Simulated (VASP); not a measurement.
Runs of VASP 6.6.1 on Gd. The structure is that of space group Im-3m (No. 229), or close to it. The cells are those of the table. This isn't the form of Gd at room conditions, which is hcp.

```csv
task,level,spin,fixed moment (μB),cell,k mesh,cutoff (eV),second try,gap on the mesh (eV),pressure (GPa),moment (μB)
single point,PBEsol,"collinear, ferromagnetic start",-,"a = 3.531 Å, angles 109.5°, 1 atom",9 × 9 × 9,690,not_converged,none,-2.8,(a)
single point,PBE,"collinear, ferromagnetic start",1.8,"a = 3.507 Å, angles 109.5°, 1 atom",8 × 8 × 8,520,-,-,1.3,1.80
single point,PBEsol,"collinear, ferromagnetic start",-,"a = 3.460 Å, angles 109.5°, 1 atom",9 × 9 × 9,520,-,none,-1.0,7.59
single point,PBE,"collinear, ferromagnetic start",5.2,"a = 3.507 Å, angles 109.5°, 1 atom",8 × 8 × 8,520,-,-,3.3,5.20
single point,r2SCAN,"non-collinear, typed start, SOC",-,"a = 3.507 Å, angles 109.5°, 1 atom",9 × 9 × 9,520,-,-,0.1,7.94
single point,PBE,"collinear, ferromagnetic start",14.0,"a = 3.507 Å, angles 109.5°, 1 atom",8 × 8 × 8,520,-,-,9.9,14.00
relaxation of cell and atoms,r2SCAN,"collinear, ferromagnetic start",-,"relaxed to 2 GPa from a = 3.507 Å, angles 109.5°, 1 atom",9 × 9 × 9,600,-,none,2.0,7.96
single point,PBE,"collinear, ferromagnetic start",10.5,"a = 3.507 Å, angles 109.5°, 1 atom",8 × 8 × 8,520,-,-,1.8,10.50
single point,PBEsol,"collinear, ferromagnetic start",-,"a = 3.531 Å, angles 109.5°, 1 atom",9 × 9 × 9,520,-,none,(b),7.61
single point,PBE,"collinear, ferromagnetic start",8.8,"a = 3.507 Å, angles 109.5°, 1 atom",8 × 8 × 8,520,-,-,2.3,8.80
single point,PBE,"collinear, ferromagnetic start",3.5,"a = 3.507 Å, angles 109.5°, 1 atom",8 × 8 × 8,520,-,-,3.1,3.50
single point,PBE,"collinear, zero start",0.0,"a = 3.507 Å, angles 109.5°, 1 atom",8 × 8 × 8,520,-,-,-1.2,0.00
```

Alike in all rows: potentials or basis VASP PAW PBE potentials, release 64 (Gd); smearing fermi-dirac 0.05 eV.

Fill in the values left out.

(a) 7.62; (b) -2.3.

Caveats: semilocal functionals describe open f shells poorly, which spoils levels, moments and volumes; spin-orbit coupling is left out, which moves the levels of the heavy elements (at least some runs); the total moment is fixed, so each spin has its own Fermi level and the state may be an excited one (at least some runs); the PAW data sets were made with another functional, which shifts forces and pressure a little (at least some runs); the cell stands under pressure (at least some runs); the cell is relaxed towards a set pressure, so the run minimises the enthalpy, not the energy (at least some runs); the total moment is fixed, so each spin has its own Fermi level (at least some runs).

A k mesh can miss the band edges, and rows without SOC leave out spin-orbit coupling on Gd.

A gap of «none» marks levels without a gap at the run's occupations.

Wall-clock times: PBE single point (7 runs), 28 s to 2.6 min each on one MPI rank; PBEsol single point (3 runs), 96 s to 1.7 min each on 1 to 4 MPI ranks; r2SCAN cell relaxation, 19 min on one MPI rank; r2SCAN single point with spin-orbit coupling, 41 min on one MPI rank. They ran on various AMD EPYC and Intel Xeon processors. Launch command of the longest: `mpirun -np 1 vasp_ncl > vasp.out`. The times give a sense of scale, and aren't a controlled comparison. The hosts were shared, so the times are rough.
